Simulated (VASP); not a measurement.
# LiNbO3 (P1) in VASP: single point with LDA

Aim: the single point of LiNbO3 with LDA.

Program: VASP 6.6.1. These are calculated values, not measurements. Logs are shortened: lines on timing, memory, paths and dates and some standing lists are left out, and cuts for length are marked.

## Step 1: The cell of the first run

The typed cell holds 10 atoms: a = 5.493 Å, b = 5.493 Å, c = 5.493 Å, α = 55.86°, β = 55.86°, γ = 55.86°.

## Step 2: Single point, LDA (atom 5 (O) moved -0.120 Å along Cartesian [0 1 0])

INCAR

```
SYSTEM = LiNbO3
PREC     = Accurate       ! precision mode
ENCUT    = 520            ! plane-wave cutoff, eV
EDIFF    = 1E-6           ! SCF threshold, eV
ISMEAR   = 0              ! smearing method
SIGMA    = 0.05           ! smearing width, eV
LREAL    = .FALSE.        ! projectors in reciprocal space
LASPH    = .TRUE.         ! aspherical terms in the spheres
NELM     = 100            ! most SCF steps
ALGO     = Normal         ! electronic algorithm
ISIF     = 2              ! what is computed and relaxed
LWAVE    = .FALSE.        ! write WAVECAR
LCHARG   = .TRUE.         ! write CHGCAR
LELF     = .TRUE.         ! ELF
LVHAR    = .TRUE.       
NBANDS   = 45             ! bands
```

KPOINTS

```
regular mesh
0
G
  6 6 6
  0 0 0
```

POSCAR

```
LiNbO3
1.0
    2.5728411514      1.4854305313      4.6197926500
   -2.5728411514      1.4854305313      4.6197926500
    0.0000000000     -2.9708610626      4.6197926500
Li Nb O
2 2 6
Direct
    0.3567148649      0.3567148649      0.3567148649
    0.6432851351      0.6432851351      0.6432851351
    0.1441165908      0.1441165908      0.1441165908
    0.8558834092      0.8558834092      0.8558834092
    0.5467516278      0.9429396077      0.2469423354
    0.2200141155      0.5602157378      0.9564037177
    0.9564037177      0.2200141155      0.5602157378
    0.4397842622      0.0435962823      0.7799858845
    0.7799858845      0.4397842622      0.0435962823
    0.0435962823      0.7799858845      0.4397842622
```

Potentials or basis: VASP PAW LDA potentials, release 64 (Li_sv, Nb_sv, O).

Command:

```console
cat potpaw_LDA.64/Li_sv/POTCAR potpaw_LDA.64/Nb_sv/POTCAR potpaw_LDA.64/O/POTCAR > POTCAR
mpirun -np 1 vasp_std > vasp.out
```

OUTCAR:

```text
SYSTEM = LiNbO3
   PREC = Accurate
   ENCUT = 520
   EDIFF = 1E-6
   ISMEAR = 0
   LREAL = .FALSE.
   LASPH = .TRUE.
   NELM = 100
   ISIF = 2

 ion  position               nearest neighbor table
   1  0.357  0.357  0.357-   9 2.10   8 2.10  10 2.10   5 2.19   7 2.19   6 2.19
   2  0.643  0.643  0.643-   5 2.01   6 2.10   7 2.10  10 2.19   9 2.19   8 2.19
   3  0.144  0.144  0.144-  10 1.88   8 1.88   9 1.88   5 2.10   7 2.10   6 2.10   4 3.04   4 3.04
                             4 3.04
   4  0.856  0.856  0.856-   7 1.88   6 1.88   5 1.97  10 2.10   9 2.10   8 2.10   3 3.04   3 3.04
                             3 3.04
   5  0.547  0.943  0.247-   4 1.97   2 2.01   3 2.10   1 2.19
   6  0.220  0.560  0.956-   4 1.88   2 2.10   3 2.10   1 2.19
   7  0.956  0.220  0.560-   4 1.88   2 2.10   3 2.10   1 2.19
   8  0.440  0.044  0.780-   3 1.88   1 2.10   4 2.10   2 2.19
   9  0.780  0.440  0.044-   3 1.88   1 2.10   4 2.10   2 2.19
  10  0.044  0.780  0.440-   3 1.88   1 2.10   4 2.10   2 2.19

  LATTYP: Found a trigonal (rhomboedric) cell.
 ALAT       =     5.4925858739
 COS(alpha) =     0.5611640167

  Lattice vectors:

 A1 = (   2.5728411514,   1.4854305313,   4.6197926500)
 A2 = (  -2.5728411514,   1.4854305313,   4.6197926500)
 A3 = (   0.0000000000,  -2.9708610626,   4.6197926500)

Analysis of symmetry for initial positions (statically):
=====================================================================
 Subroutine PRICEL returns:
 Original cell was already a primitive cell.

 Routine SETGRP: Setting up the symmetry group for a
 trigonal (rhombohedral) supercell.

 Subroutine GETGRP returns: Found  1 space group operations
 (whereof  1 operations were pure point group operations)
 out of a pool of 12 trial point group operations.

The static configuration has the point symmetry C_1 .

Analysis of symmetry for dynamics (positions and initial velocities):
=====================================================================
 Subroutine PRICEL returns:
 Original cell was already a primitive cell.

 Routine SETGRP: Setting up the symmetry group for a
 trigonal (rhombohedral) supercell.

 Subroutine GETGRP returns: Found  1 space group operations
 (whereof  1 operations were pure point group operations)
 out of a pool of 12 trial point group operations.

The dynamic configuration has the point symmetry C_1 .

 Subroutine INISYM returns: Found  1 space group operations
[... 116 lines left out ...]
   NSW    =      0    number of steps for IOM
   IBRION =     -1    ionic relax: 0-MD 1-quasi-New 2-CG
   NFREE  =      0    steps in history (QN), initial steepest desc. (CG)
   ISIF   =      2    stress and relaxation
   ISYM   =      2    0-nonsym 1-usesym 2-fastsym
   POTIM  = 0.5000    time-step for ionic-motion
   TEBEG  =    0.0;   TEEND  =   0.0 temperature during run
   PSTRESS=    0.0 pullay stress
   NELECT =      68.0000    total number of electrons
   NUPDOWN=      -1.0000    fix difference up-down
   EMIN   =  10.00;   EMAX   =-10.00  energy-range for DOS
   EFERMI =   0.00;   METHOD = LEGACY
   ISMEAR =     0;   SIGMA  =   0.05  broadening in eV -4-tet -1-fermi 0-gaus
   EFERMI_NEDOS =   21; number of points for ismear=-14 and -15
   IALGO  =     38    algorithm
   IMIX   =      4    mixing-type and parameters
     AMIX     =   0.40;   BMIX     =  1.00
     AMIX_MAG =   1.60;   BMIX_MAG =  1.00
  volume/ion in A,a.u.               =      10.59        71.49
  Fermi-wavevector in a.u.,A,eV,Ry     =   1.412206  2.668683 27.134458  1.994326
  Thomas-Fermi vector in A             =   2.533979
   LORBIT       =      0    0 simple, 1 ext, 2 COOP (PROOUT), +10 PAW based schemes
   GGA     = CA    functional components
   LHFCALC =     F    Hartree Fock is set to
   AEXX    =    0.0000 exact exchange contribution
   IVDW    =     0    specifies the selected vdW correction
   LEPSILON=     F    determine dielectric tensor
   LRPA    =     F    only Hartree local field effects (RPA)
 non-spin polarized calculation
 Gauss-broadening in eV      SIGMA  =   0.05
  energy-cutoff  :      520.00
  volume of cell :      105.93
 maximum number of plane-waves:      2892
 NGX is ok and might be reduce to    42
   NGX = 21   NGY = 21   NGZ = 21

 number of electron      67.9999998 magnetization

 Free energy of the ion-electron system (eV)
  ---------------------------------------------------
  ext. energy  EPLUGINS =         0.00000000
  ---------------------------------------------------
  free energy    TOTEN  =       -87.08448479 eV

  energy without entropy =      -87.08448479  energy(sigma->0) =      -87.08448479

 E-fermi :   3.5008     XC(G=0): -11.3142

 val. band max:        3.2133894473   @ k =  -0.3333  -0.3333   0.1667
 cond. band min:       6.9585202769   @ k =  -0.1667   0.5000   0.0000
 fundamental gap:      3.7451308296
 Fermi energy:         3.5007644625

 k-point     1 :       0.0000    0.0000    0.0000
  band No.  band energies     occupation
      1     -50.5382      2.00000
      2     -50.3680      2.00000
      3     -37.9925      2.00000
      4     -37.8681      2.00000
      5     -27.2558      2.00000
      6     -27.1916      2.00000
[... 1141 lines left out ...]
     44      12.0962      0.00000
     45      12.9116      0.00000

 [... further k-points ...]
[... 5 lines left out ...]
  --------------------------------------------------------------------------------------
  -------------------------------------------------------------------------------------
  Total       -0.6529291     -1.8099723     -0.9908362     -0.5199139      1.1906466      0.4008263
  in kB       -9.8750102    -27.3743272    -14.9855738     -7.8632660     18.0075403      6.0621654
  external PRESSURE =     -17.4116370 kB  Pullay stress =       0.0000000 kB

 VOLUME and BASIS-vectors are now :
 -----------------------------------------------------------------------------
  energy-cutoff  :      520.00
  volume of cell :      105.93
      direct lattice vectors                 reciprocal lattice vectors
     2.572841151  1.485430531  4.619792650     0.194337688  0.112200916  0.072153310
    -2.572841151  1.485430531  4.619792650    -0.194337688  0.112200916  0.072153310
     0.000000000 -2.970861063  4.619792650     0.000000000 -0.224401833  0.072153310

 POSITION                                       TOTAL-FORCE (eV/Angst)
 -----------------------------------------------------------------------------------
      0.00000      0.00000      4.94385         0.047116     -0.017996     -0.016631
      0.00000      0.00000      8.91553        -0.023710      0.007293     -0.018249
      0.00000      0.00000      1.99737         0.296111     -0.155857      0.196010
      0.00000      0.00000     11.86201        -0.535065     -0.786060      0.345965
     -1.01933      1.47920      8.02289         0.546864      1.558341     -0.669722
     -0.87528     -1.68237      8.02289        -0.075592     -0.017080     -0.004628
      1.89461      0.08316      8.02289        -0.115080     -0.329542     -0.031256
      1.01933     -1.59920      5.83649         0.060463     -0.014974      0.214846
      0.87528      1.68237      5.83649        -0.134469      0.044049     -0.046469
     -1.89461     -0.08316      5.83649        -0.066639     -0.288175      0.030133
 -----------------------------------------------------------------------------------
    total drift:                                0.000246      0.000207      0.001194

  FREE ENERGIE OF THE ION-ELECTRON SYSTEM (eV)
  ---------------------------------------------------
  free  energy   TOTEN  =       -87.0844847870 eV

  energy  without entropy=      -87.0844847870  energy(sigma->0) =      -87.08448479
```

stdout:

```text
POSCAR found type information on POSCAR LiNbO
 POSCAR found :  3 types and      10 ions
 scaLAPACK will be used
 LDA part: xc-table for (Slater(with rela. corr.)+CA(PZ))
 , standard interpolation
 POSCAR, INCAR and KPOINTS ok, starting setup
 FFT: planning ... GRIDC
 FFT: planning ... GRID_SOFT
 FFT: planning ... GRID
 WAVECAR not read
 entering main loop
```

Wall time 9.3 min (1 thread of Intel Xeon Platinum 8375C at 2.90GHz (Ice Lake), shared host); peak memory 0.5 GiB.

Results:

```
Free energy            : -87.0845 eV
Largest force          : 1.782 eV/Å
Band gap on the k mesh : 3.75 eV, indirect (least direct gap 3.78 eV)
```

Forces on the atoms (eV/Å):
```
Li   0.047 -0.018 -0.017
Li  -0.024  0.007 -0.018
Nb   0.296 -0.156  0.196
Nb  -0.535 -0.786  0.346
O    0.547  1.558 -0.670
O   -0.076 -0.017 -0.005
O   -0.115 -0.330 -0.031
O    0.060 -0.015  0.215
O   -0.134  0.044 -0.046
O   -0.067 -0.288  0.030
```

Levels at points of the mesh, in eV from the valence-band top:
| k point | band 30 | band 31 | band 32 | band 33 | band 34 | band 35 | band 36 | band 37 | band 38 | band 39 |
| --- | --- | --- | --- | --- | --- | --- | --- | --- | --- | --- |
| (0.00, 0.00, 0.00) | -0.57 | -0.54 | -0.32 | -0.25 | -0.19 | 4.20 | 4.57 | 4.65 | 4.72 | 5.03 |
| (0.50, 0.00, 0.00) | -0.75 | -0.43 | -0.32 | -0.20 | -0.09 | 3.77 | 3.90 | 4.61 | 4.84 | 5.28 |
| (0.00, 0.50, 0.00) | -0.66 | -0.43 | -0.27 | -0.19 | -0.16 | 3.78 | 3.90 | 4.54 | 4.87 | 5.30 |
| (0.00, 0.00, 0.50) | -0.65 | -0.46 | -0.34 | -0.17 | -0.12 | 3.79 | 3.92 | 4.69 | 4.76 | 5.25 |
| (0.50, 0.50, 0.00) | -0.87 | -0.42 | -0.36 | -0.28 | -0.07 | 3.79 | 4.28 | 4.67 | 4.76 | 5.29 |
| (0.50, 0.00, 0.50) | -0.90 | -0.49 | -0.38 | -0.26 | -0.10 | 3.85 | 4.27 | 4.53 | 4.85 | 5.24 |
| (0.00, 0.50, 0.50) | -0.83 | -0.45 | -0.32 | -0.23 | -0.14 | 3.78 | 4.37 | 4.58 | 4.79 | 5.23 |
| (0.50, 0.50, 0.50) | -0.54 | -0.46 | -0.44 | -0.33 | -0.27 | 4.18 | 4.65 | 4.75 | 4.99 | 5.04 |

Caveat: the cell differs from its parent crystal (atom 5 (O) moved -0.120 Å along Cartesian [0 1 0]); the cutoff is under 1.25 times the usual one of these potentials, so pressure, stress and relaxed cells hold a basis-set (Pulay) error; forces of over 1 eV/Å act on the atoms, so gaps and moduli don't describe the material at rest. A k mesh can miss the band edges.
